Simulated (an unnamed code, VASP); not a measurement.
# SiC: VASP beside the unnamed code

Contents of POSCAR:

```
SiC
1.0
    2.9234338163      0.0000000000      0.0000000000
   -1.4617169081      2.5317679512      0.0000000000
    0.0000000000      0.0000000000      4.7987321827
Si C
2 2
Direct
    0.3333333333      0.6666666667      0.4996982067
    0.6666666667      0.3333333333      0.9996982067
    0.3333333333      0.6666666667      0.8753017933
    0.6666666667      0.3333333333      0.3753017933
```

The input INCAR.step1:

```
  PREC = Accurate
  ENCUT = 520
  EDIFF = 1E-5
  ISMEAR = 0
  SIGMA = 0.01
  LREAL = F
  LASPH = T
  NELM = 80
  ALGO = Normal
  ISIF = 2
  LWAVE = T
  LCHARG = F
  GGA = PE
  NBANDS = 16
```

File INCAR.step2:

```
  PREC = Accurate
  ENCUT = 520
  EDIFF = 1E-6
  ISMEAR = 0
  SIGMA = 0.01
  LREAL = F
  LASPH = T
  NELM = 80
  ALGO = Normal
  ISIF = 2
  LWAVE = F
  LCHARG = F
  GGA = PE
  LHFCALC = T
  HFSCREEN = 0.2079
  PRECFOCK = Normal
  ISTART = 1
  NBANDS = 16
```

KPOINTS

```
regular mesh
0
Gamma
  6 6 4
```

Input for the unnamed code:

```yaml
crystal:
  lattice:
    - [2.9234338163, 0.0, 0.0]
    - [-1.4617169081, 2.5317679512, 0.0]
    - [0.0, 0.0, 4.7987321827]
  atoms:
    - { symbol: Si, position: [0.3333333333, 0.6666666667, 0.4996982067] }
    - { symbol: Si, position: [0.6666666667, 0.3333333333, 0.9996982067] }
    - { symbol: C, position: [0.3333333333, 0.6666666667, 0.8753017933] }
    - { symbol: C, position: [0.6666666667, 0.3333333333, 0.3753017933] }
kpoints:
  mp_grid: { grid: [6, 6, 4] }
  band_path:
    path:
      - [0.0, 0.0, 0.0]
      - [0.5, 0.0, 0.0]
      - [0.3333333333, 0.3333333333, 0.0]
      - [0.0, 0.0, 0.5]
      - [0.5, 0.0, 0.5]
      - [0.3333333333, 0.3333333333, 0.5]
    npoints: 1
hamiltonian:
  xc: hse06
scf:
  occupations: { method: fixed }
  n_extra_bands: 5
output:
  forces: true
  stress: true
  eigenvalues: true
```

Change from the starting cell: hydrostatic strain -4.9%.

Alike in both runs: task single point; functional HSE06; k mesh 6 × 6 × 4; no spin polarisation.

|  | VASP | unnamed code |
| --- | --- | --- |
| version | VASP 6.6.1 | unnamed code |
| potentials or method | VASP PAW PBE potentials, release 64 (Si, C) | plane waves, PAW |
| plane-wave cutoff (eV) | 520 | 420 |
| occupations | gaussian, width 0.01 eV | fixed |
| valence electrons in the cell | 16 | 16 |

```tsv
	VASP	unnamed code	unnamed code less VASP
gap on the k mesh at the Fermi level (eV)	2.90	2.90	0.000
pressure (GPa)	44.5	45.2	+0.66
traceless stress, the component that is largest in VASP (GPa)	-1.05	-1.11	-0.056
rms of the force components (eV/Å)	0.011	0.012	+0.0006
```

Atom by atom the forces differ by 0.001 eV/Å (rms over components). Both programs put the cell under a high pressure, so it lies far from rest at this level. The unnamed code's warnings: stress exchange threshold loose, stress scf threshold loose.

How long it took:

|  | VASP | unnamed code |
| --- | --- | --- |
| wall time | not given | 11 s |
| run on | 1 core | 4 threads |
| processor | Intel Xeon Platinum 8488C (Sapphire Rapids) | Arm Neoverse V2 |
| launch command | `mpirun -np 1 vasp_std > vasp.out` | `dft run input.yaml --threads 4 --pin off --max-ram 5529MiB --backend cpu --events-out ev --progress --plain --runs-dir out` |

Each run was timed once on a shared host, so it is rough. A run may also have computed things that aren't shown. The unnamed code was a development build.
